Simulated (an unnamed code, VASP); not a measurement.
# Two plane-wave programs on SiC

```
CELL_PARAMETERS angstrom
3.09500 0.00000 0.00000
-1.54750 2.68035 0.00000
0.00000 0.00000 15.17000
ATOMIC_POSITIONS crystal
Si 0.00000 0.00000 0.12500
Si 0.00000 0.00000 0.62500
Si 0.33333 0.66667 0.29170
Si 0.66667 0.33333 0.79170
Si 0.33333 0.66667 0.95830
Si 0.66667 0.33333 0.45830
C 0.00000 0.00000 0.00000
C 0.00000 0.00000 0.50000
C 0.33333 0.66667 0.16670
C 0.66667 0.33333 0.66670
C 0.33333 0.66667 0.83330
C 0.66667 0.33333 0.33330
```

Alike in both runs: task relaxation of cell and atoms; functional r2SCAN; k mesh 12 × 12 × 2; occupations gaussian, width 0.02 eV; no spin polarisation.

```csv
,VASP,unnamed code
version,VASP 6.6.1,unnamed code
potentials or method,"VASP PAW PBE potentials, release 64 (Si, C)","scalar-relativistic, plane waves, PAW"
plane-wave cutoff (eV),600,500
valence electrons in the cell,48,48
```

The unnamed code gave:

```
gap on the k mesh at the Fermi level, each at its own relaxed structure (eV)  : 2.39
relaxed volume (Å³/atom)                                                      : 10.33
relaxed length of the cell vector where the two differ most in proportion (Å) : 3.078
```

Question: Which values does VASP return?

Answer: gap on the k mesh at the Fermi level, each at its own relaxed structure (eV): 2.40; relaxed volume (Å³/atom): 10.32; relaxed length of the cell vector where the two differ most in proportion (Å): 3.077.

VASP's potentials were made for PBE, not for r2SCAN.

Run times:

- unnamed code: 48 s of wall time on 2 threads of an Intel Xeon Platinum 8488C (Sapphire Rapids), started by `dft run input.yaml --threads 2 --pin off --max-ram 5120MiB --backend cpu --events-out ev --progress --plain --runs-dir out`.

Each run was timed once on a host shared with other jobs, which can slow it. The unnamed code's time covers its whole relaxation, of 5 steps. The unnamed code was a development build.
